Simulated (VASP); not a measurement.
KBr: vibrations by perturbation theory with PBEsol

The system is KBr.

```xyz
2
Lattice="0.0000 3.6515 3.6515 3.6515 0.0000 3.6515 3.6515 3.6515 0.0000" Properties=species:S:1:pos:R:3 pbc="T T T"
K     0.0000    0.0000    0.0000
Br    1.8258    1.8258    1.8258
```

```json
{
 "Program": "VASP 6.6.1",
 "Task": "vibrations by perturbation theory",
 "Functional": "PBEsol",
 "Potentials or basis": "VASP PAW PBE potentials, release 64 (K_sv, Br)",
 "Cutoff": "520 eV",
 "k mesh": "6 × 6 × 6",
 "Occupations": "gaussian, width 0.01 eV",
 "Spin": "no spin polarisation",
 "Dipole correction": "no",
 "Further INCAR settings": "ALGO = Normal; EDIFF = 1e-08; NBANDS = 15; IBRION = 8; NSW = 1"
}
```

- Electronic dielectric tensor (diagonal): 2.08
- Born charges (mean of the diagonal): K +1.03; Br -1.03 e
- Highest phonon frequency at Γ, LO-TO splitting left out: 121 cm⁻¹

Phonon frequencies in cm⁻¹ (negative: imaginary):
```tsv
q point	frequencies
(0.000, 0.000, 0.000)	0 0 0 121 121 121
```

Electronic dielectric tensor:
```
2.08 0.00 0.00
0.00 2.08 0.00
0.00 0.00 2.08
```

Born effective charge tensors (e):
atom 1, K
```
1.03 0.00 0.00
0.00 1.03 0.00
0.00 0.00 1.03
```
atom 2, Br
```
-1.03  0.00  0.00
 0.00 -1.03  0.00
 0.00  0.00 -1.03
```

It took 25 min on 1 thread of Intel(R) Xeon(R) 6975P-C (Granite Rapids), on a shared host, peak memory 0.4 GiB.

Caveat: the structure was generated, so it needn't be the stable form of KBr.
